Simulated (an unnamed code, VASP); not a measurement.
**One calculation of Al, two programs**

File POSCAR:

```
Al
1.0
    2.8080863913      0.0000000000      0.0000000000
   -1.4040431956      2.4318741509      0.0000000000
    0.0000000000      0.0000000000      4.4546265899
Al
2
Direct
    0.6666666667      0.3333333333      0.7500000000
    0.3333333333      0.6666666667      0.2500000000
```

File INCAR.step1:

```
SYSTEM = Al
  PREC = Accurate
  ENCUT = 520
  ISMEAR = 0
  SIGMA = 0.15
  LREAL = .FALSE.
  LASPH = .TRUE.
  NELM = 100
  NBANDS = 10
  GGA = PE
  ALGO = Normal
  EDIFF = 1E-4
  LWAVE = .TRUE.
  LCHARG = .FALSE.
```

File INCAR.step2:

```
SYSTEM = Al
  PREC = Accurate
  ENCUT = 520
  EDIFF = 1E-6
  ISMEAR = 0
  SIGMA = 0.15
  LREAL = .FALSE.
  LASPH = .TRUE.
  NELM = 100
  ALGO = Normal
  ISIF = 2
  LWAVE = .FALSE.
  LCHARG = .FALSE.
  METAGGA = R2SCAN
  LMIXTAU = .TRUE.
  NBANDS = 10
  ISTART = 1
```

File KPOINTS:

```
Automatic mesh
0
G
  24 24 14
  0 0 0
```

Input for the unnamed code:

```yaml
crystal:
  lattice:
    - [2.8080863913, 0.0, 0.0]
    - [-1.4040431956, 2.4318741509, 0.0]
    - [0.0, 0.0, 4.4546265899]
  atoms:
    - { symbol: Al, position: [0.6666666667, 0.3333333333, 0.75] }
    - { symbol: Al, position: [0.3333333333, 0.6666666667, 0.25] }
basis:
  ecutwfc: 500
kpoints:
  mp_grid: { grid: [24, 24, 14] }
hamiltonian:
  xc: r2scan
scf:
  occupations: { method: gaussian, width: 0.15 }
output:
  forces: true
  stress: true
  eigenvalues: true
```

Change from the starting cell: strain +0.000 along x and y, -0.050 along z, atoms carried along.

Alike in both runs: task single point; functional r2SCAN; k mesh 24 × 24 × 14; occupations gaussian, width 0.15 eV; no spin polarisation.

|  | VASP | unnamed code |
| --- | --- | --- |
| version | VASP 6.6.1 | unnamed code |
| potentials or method | VASP PAW PBE potentials, release 64 (Al) | scalar-relativistic, plane waves, PAW |
| plane-wave cutoff (eV) | 520 | 500 |
| valence electrons in the cell | 6 | 6 |

The unnamed code gave:

| Quantity | Value |
| --- | --- |
| gap on the k mesh at the Fermi level (eV) | none |
| pressure (GPa) | 5.2 |
| traceless stress, the component that is largest in VASP (GPa) | 2.42 |

Problem. Which values does VASP return?

Solution. gap on the k mesh at the Fermi level (eV): none; pressure (GPa): 4.8; traceless stress, the component that is largest in VASP (GPa): 2.41.

VASP's potentials were made for PBE, not for r2SCAN. A gap of «none» marks a metal or a gap that the smearing closes.

Run times:

|  | unnamed code | VASP |
| --- | --- | --- |
| wall time | 16 s | not given |
| run on | 2 threads | 1 core |
| processor | Intel Xeon at 2.5 GHz (Skylake/Cascade Lake) | virtual AMD Turin |
| launch command | `dft run input.yaml --threads 2 --pin off --max-ram 5120MiB --backend cpu --events-out ev --progress --plain --runs-dir out` | `mpirun -np 1 vasp_std > vasp.out` |

Each time is that of a single run on a host shared with other jobs, which can slow it. A time includes anything else that the run computed. The unnamed code was a development build.
